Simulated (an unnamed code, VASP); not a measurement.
## Two plane-wave programs on Ga2O3

File POSCAR:

```
Ga2O3
1.0
    2.4922617652      1.4389080010      4.4806389205
   -2.4922617652      1.4389080010      4.4806389205
    0.0000000000     -2.8778160020      4.4806389205
Ga O
4 6
Direct
    0.8554263236      0.8554263236      0.8554263236
    0.6445736764      0.6445736764      0.6445736764
    0.1445736764      0.1445736764      0.1445736764
    0.3554263236      0.3554263236      0.3554263236
    0.7500000000      0.4463665335      0.0536334665
    0.4463665335      0.0536334665      0.7500000000
    0.0536334665      0.7500000000      0.4463665335
    0.2500000000      0.5536334665      0.9463665335
    0.9463665335      0.2500000000      0.5536334665
    0.5536334665      0.9463665335      0.2500000000
```

File INCAR.step1:

```
SYSTEM = Ga2O3
PREC = Accurate
ENCUT = 520
ISMEAR = 0
SIGMA = 0.01
LREAL = .False.
LASPH = .True.
NELM = 80
NBANDS = 55
GGA = PE
ALGO = Normal
EDIFF = 1E-4
LWAVE = .True.
LCHARG = .False.
```

INCAR.step2

```
SYSTEM = Ga2O3
PREC = Accurate
ENCUT = 520
EDIFF = 1E-6
ISMEAR = 0
SIGMA = 0.01
LREAL = .False.
LASPH = .True.
NELM = 80
ALGO = Normal
ISIF = 2
LWAVE = .False.
LCHARG = .True.
METAGGA = R2SCAN
LMIXTAU = .True.
LELF = .True.
LVHAR = .True.
NBANDS = 55
ISTART = 1
```

KPOINTS

```
regular mesh
0
Gamma
  6 6 6
  0 0 0
```

Input for the unnamed code:

```yaml
crystal:
  lattice:
    - [2.4922617652, 1.438908001, 4.4806389205]
    - [-2.4922617652, 1.438908001, 4.4806389205]
    - [0.0, -2.877816002, 4.4806389205]
  atoms:
    - { symbol: Ga, position: [0.8554263236, 0.8554263236, 0.8554263236] }
    - { symbol: Ga, position: [0.6445736764, 0.6445736764, 0.6445736764] }
    - { symbol: Ga, position: [0.1445736764, 0.1445736764, 0.1445736764] }
    - { symbol: Ga, position: [0.3554263236, 0.3554263236, 0.3554263236] }
    - { symbol: O, position: [0.75, 0.4463665335, 0.0536334665] }
    - { symbol: O, position: [0.4463665335, 0.0536334665, 0.75] }
    - { symbol: O, position: [0.0536334665, 0.75, 0.4463665335] }
    - { symbol: O, position: [0.25, 0.5536334665, 0.9463665335] }
    - { symbol: O, position: [0.9463665335, 0.25, 0.5536334665] }
    - { symbol: O, position: [0.5536334665, 0.9463665335, 0.25] }
kpoints:
  mp_grid: { grid: [6, 6, 6] }
  band_path:
    path:
      - [0.0, 0.0, 0.0]
      - [0.5, 0.5, 0.5]
      - [0.764579819, 0.235420181, 0.5]
      - [0.5, -0.235420181, 0.235420181]
      - [0.5, 0.0, 0.0]
      - [0.3677100905, -0.3677100905, 0.0]
      - [0.6322899095, 0.0, 0.3677100905]
      - [0.5, 0.0, 0.5]
      - [0.0, 0.166667, -0.166667]
    npoints: 1
hamiltonian:
  xc: r2scan
scf:
  occupations: { method: fixed }
  n_extra_bands: 6
output:
  forces: true
  stress: true
  eigenvalues: true
```

Alike in both runs: task single point; functional r2SCAN; k mesh 6 × 6 × 6; no spin polarisation.

|  | VASP | unnamed code |
| --- | --- | --- |
| version | VASP 6.6.1 | unnamed code |
| potentials or method | VASP PAW PBE potentials, release 64 (Ga_d, O) | plane waves, PAW |
| plane-wave cutoff (eV) | 520 | 500 |
| occupations | gaussian, width 0.01 eV | fixed |
| valence electrons in the cell | 88 | 88 |

VASP gave:

```
gap on the k mesh at the Fermi level (eV)                     : 3.54
pressure (GPa)                                                : 1.9
traceless stress, the component that is largest in VASP (GPa) : -0.45
rms of the force components (eV/Å)                            : 0.022
```

Question: What did the unnamed code give for the same quantities?

Answer: gap on the k mesh at the Fermi level (eV): 3.55; pressure (GPa): 0.0; traceless stress, the component that is largest in VASP (GPa): -0.02; rms of the force components (eV/Å): 0.002.

VASP's potentials were made for PBE, not for r2SCAN. Atom by atom the forces differ by 0.021 eV/Å (rms over components).

How long it took:

|  | unnamed code | VASP |
| --- | --- | --- |
| wall time | 14 s | not given |
| run on | 4 threads | 1 core |
| processor | Intel Xeon at 2.5 GHz (Skylake/Cascade Lake) | Intel Xeon 6975P-C (Granite Rapids) |
| launch command | `dft run input.yaml --threads 4 --pin off --max-ram 6451MiB --backend cpu --events-out ev --progress --plain --runs-dir out` | `mpirun -np 1 vasp_std > vasp.out` |

Each run was timed once on a host shared with other jobs, which can slow it. A run may also have computed things that aren't shown. The unnamed code was a development build.
